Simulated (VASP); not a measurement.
Input of a VASP 6.6.1 run:

File INCAR:

```
SYSTEM = Ni2N
PREC     = Accurate       ! precision mode
ENCUT    = 600            ! plane-wave cutoff, eV
EDIFF    = 1E-7           ! SCF threshold, eV
ISMEAR   = 0              ! smearing method
SIGMA    = 0.1            ! smearing width, eV
LREAL    = .FALSE.        ! projectors in reciprocal space
LASPH    = .TRUE.         ! aspherical terms in the spheres
NELM     = 100            ! most SCF steps
ALGO     = Normal         ! electronic algorithm
ISIF     = 3              ! what is computed and relaxed
LWAVE    = .FALSE.        ! write WAVECAR
LCHARG   = .FALSE.        ! write CHGCAR
GGA      = PE             ! functional
IBRION   = 2              ! ionic algorithm
NSW      = 90             ! ionic steps
EDIFFG   = -0.04          ! ionic threshold
```

The input KPOINTS:

```
regular mesh
0
G
  6 6 6
  0 0 0
```

Contents of POSCAR:

```
Ni2N
1.0
    3.5796223286      0.0000000000      0.0000000000
    0.0000000000      3.5796223286      0.0000000000
    0.0000000000      0.0000000000      2.7492573581
Ni N
2 1
Direct
    0.5000000000      0.0000000000      0.0000000000
    0.0000000000      0.5000000000      0.0000000000
    0.5000000000      0.5000000000      0.0000000000
```

Potentials or basis: VASP PAW PBE potentials, release 64 (Ni, N).

Command:

```console
$ cat potpaw_PBE.64/Ni/POTCAR potpaw_PBE.64/N/POTCAR > POTCAR
$ mpirun -np 1 vasp_std > vasp.out
```

Task: Predict the band gap on the k mesh.

Result: Zero (an odd number of electrons rules out a gap without spin polarisation).

Stress tensor (GPa, compression positive):
```
 0.20  0.00  0.00
 0.00  0.20  0.00
 0.00  0.00 -0.07
```

Caveat: the k points lie up to 0.38 Å⁻¹ apart in the final cell, too coarse for converged energies and pressures of a metal; the run has no spin polarisation. With open d or f shells a metallic result of PBE can be an artefact of self-interaction; +U or a hybrid may open a gap.

Timing: the PBE cell relaxation behind this (3 atoms in its input) took 14 s on one MPI rank of Intel Xeon 6975P-C (Granite Rapids). The host was shared with other jobs, which can slow a run.
